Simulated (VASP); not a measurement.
Runs of VASP 6.6.1 on FePt. The structure is that of space group P4/mmm (No. 123), or close to it. The cells are those of the table. 

```csv
cell,gap on the mesh (eV),pressure (GPa),moment (μB)
"a = 2.759, b = 2.759, c = 3.769 Å, 2 atoms",none,(a),3.36
"a = 2.777, b = 2.777, c = 3.793 Å, 2 atoms",none,(b),3.39
"a = 2.705, b = 2.705, c = 3.695 Å, 2 atoms",none,7.5,3.23
"a = 2.742, b = 2.742, c = 3.745 Å, 2 atoms",none,-1.1,3.32
"a = 2.724, b = 2.724, c = 3.720 Å, 2 atoms",none,(c),3.27
"a = 2.668, b = 2.668, c = 3.644 Å, 2 atoms",none,18.8,3.19
"a = 2.687, b = 2.687, c = 3.670 Å, 2 atoms",none,12.8,3.20
```

Alike in all rows: task single point; level PBE; potentials or basis VASP PAW PBE potentials, release 64 (Fe, Pt); spin collinear, ferromagnetic start; k mesh 10 × 10 × 7; cutoff (eV) 520; smearing methfessel-paxton 0.1 eV.

Q: Estimate the missing entries.

A: (a) -4.7; (b) -8.0; (c) 2.9.

Caveats: spin-orbit coupling is left out, which moves the levels of the heavy elements; the cell stands under pressure (at least some runs); the cell stands under tension (at least some runs).

A k mesh can miss the band edges, and the runs leave out spin-orbit coupling on Pt.

A gap of «none» marks levels without a gap at the run's occupations.

Timing: 7 timed runs behind this (PBE single point; inputs of 2 atoms) needed 41 to 54 s of wall time each (median 45 s), on one MPI rank of Intel Xeon 8481C. Launch command: `mpirun -np 1 vasp_std > vasp.out`. The hosts were shared, so the times are rough.
